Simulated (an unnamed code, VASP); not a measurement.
## AlAs: VASP beside the unnamed code

The input INCAR:

```
SYSTEM = AlAs
ALGO     = Normal         ! electronic algorithm
DIPOL    = 0.5 0.5 0.361
EDIFF    = 1E-6           ! SCF threshold, eV
ENCUT    = 400            ! plane-wave cutoff, eV
GGA      = PE             ! functional
GGA_COMPAT= .False.      
IDIPOL   = 3            
ISIF     = 2              ! what is computed and relaxed
ISMEAR   = 0              ! smearing method
LASPH    = .True.         ! aspherical terms in the spheres
LCHARG   = .True.         ! write CHGCAR
LDIPOL   = .True.       
LELF     = .True.         ! ELF
LREAL    = .False.        ! projectors in reciprocal space
LVACPOTAV= .True.       
LVHAR    = .True.       
LWAVE    = .False.        ! write WAVECAR
NBANDS   = 36             ! bands
NELM     = 120            ! most SCF steps
NELMDL   = -8           
PREC     = Accurate       ! precision mode
SIGMA    = 0.05           ! smearing width, eV
```

The input KPOINTS:

```
k-points
0
Gamma
  8 6 1
  0 0 0
```

POSCAR

```
AlAs
1.0
    4.0501042805      0.0000000000      0.0000000000
    0.0000000000      5.7277124269      0.0000000000
    0.0000000000      0.0000000000     30.2636545456
Al As
6 6
Direct
    0.0000000000      0.0694981108      0.2096075433
    0.5000000000      0.4880617329      0.2572798183
    0.0000000000     -0.0058922740      0.3275124830
    0.5000000000      0.4932384239      0.3943227875
    0.0000000000     -0.0008369490      0.4592486408
    0.5000000000      0.4650321211      0.5333436783
    0.5000000000      0.2734744431      0.1859626791
    0.0000000000      0.7395210732      0.2606245342
    0.5000000000      0.2466513018      0.3265890300
    0.0000000000      0.7421575754      0.3938432384
    0.5000000000      0.2455799046      0.4618835685
    1.0000000000      0.7441085624      0.5255783036
```

Input for the unnamed code:

```yaml
crystal:
  lattice:
    - [4.0501042805, 0.0, 0.0]
    - [0.0, 5.7277124269, 0.0]
    - [0.0, 0.0, 30.2636545456]
  atoms:
    - { symbol: Al, position: [0.0, 0.0694981108, 0.2096075433] }
    - { symbol: As, position: [0.5, 0.2734744431, 0.1859626791] }
    - { symbol: Al, position: [0.5, 0.4880617329, 0.2572798183] }
    - { symbol: As, position: [0.0, 0.7395210732, 0.2606245342] }
    - { symbol: Al, position: [0.0, -0.005892274, 0.327512483] }
    - { symbol: As, position: [0.5, 0.2466513018, 0.32658903] }
    - { symbol: Al, position: [0.5, 0.4932384239, 0.3943227875] }
    - { symbol: As, position: [0.0, 0.7421575754, 0.3938432384] }
    - { symbol: Al, position: [0.0, -0.000836949, 0.4592486408] }
    - { symbol: As, position: [0.5, 0.2455799046, 0.4618835685] }
    - { symbol: Al, position: [0.5, 0.4650321211, 0.5333436783] }
    - { symbol: As, position: [1.0, 0.7441085624, 0.5255783036] }
basis:
  ecutwfc: 420
kpoints:
  mp_grid: { grid: [8, 6, 1] }
hamiltonian:
  xc: pbe
  pseudopotentials: { kind: paw, paw: { folder: soft_1 } }
scf:
  occupations: { method: gaussian, width: 0.05 }
  n_extra_bands: 10
  max_iter: 160
output:
  forces: true
  eigenvalues: true
efield:
  axis: 3
  dipole_correction: true
```

Alike in both runs: task single point; functional PBE; k mesh 8 × 6 × 1; occupations gaussian, width 0.05 eV; no spin polarisation.

```csv
,VASP,unnamed code
version,VASP 6.6.1,unnamed code
potentials or method,"VASP PAW PBE potentials, release 64 (Al, As)","scalar-relativistic, plane waves, PAW"
plane-wave cutoff (eV),400,420
valence electrons in the cell,48,108
```

```csv
,VASP,unnamed code,unnamed code less VASP
gap on the k mesh at the Fermi level (eV),0.34,0.35,+0.005
least direct gap on the mesh (eV),0.42,0.42,+0.001
rms of the force components (eV/Å),0.509,0.511,+0.0021
```

VASP's potentials hold 48 valence electrons a cell and the unnamed code's 108, so a difference there can come from the potentials and not from the codes.

Cost of the runs:

- unnamed code: 2.8 s of wall time on 1 NVIDIA H100 GPU, with 2 threads of an AMD EPYC 7R13 (Zen 3).

Each time is that of a single run on a shared host, so it is rough. A run may also have computed things that aren't shown. The unnamed code was a development build. These times show the scale of the cost.
